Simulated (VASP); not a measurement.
BiO4, 5 atoms in the cell. Symmetry: I4/mmm, No. 139, tetragonal system. The conventional cell has a = 4.304 Å, b = 4.304 Å, c = 7.816 Å, α = 90.00°, β = 90.00°, γ = 90.00°. Within 3.5 Å of Bi (site symmetry 4/mmm) lie 16 O at 2.49 to 3.41 Å. Within 1.9 Å of O (site symmetry 2mm) lie 1 O at 1.39 Å. 

* Program: VASP 6.6.1
* Task: relaxation of shape and atoms at fixed volume
* Functional: PBE
* Potentials or basis: VASP PAW PBE potentials, release 64 (Bi_d, O)
* Cutoff: 600 eV
* k mesh: 10 × 10 × 10
* Occupations: gaussian, width 0.1 eV
* Spin: no spin polarisation
* Dipole correction: no
* Further INCAR settings: ALGO = Normal; EDIFF = 1e-07; IBRION = 2; EDIFFG = -0.01; NSW = 50; ISIF = 4

Potentials or basis: VASP PAW PBE potentials, release 64 (Bi_d, O).

Launch:

```console
$ cat potpaw_PBE.64/Bi_d/POTCAR potpaw_PBE.64/O/POTCAR > POTCAR
$ mpirun -np 1 vasp_std > vasp.out
```

Hardware: 1 thread of Oxide Virtual Turin-like Processor (shared host).

Estimate the wall time of this run.

Wall time 17 min on 1 thread of Oxide Virtual Turin-like Processor, on a shared host, peak memory 0.33 GiB. Counts: scf iterations 43, k points 102, ion steps 6.
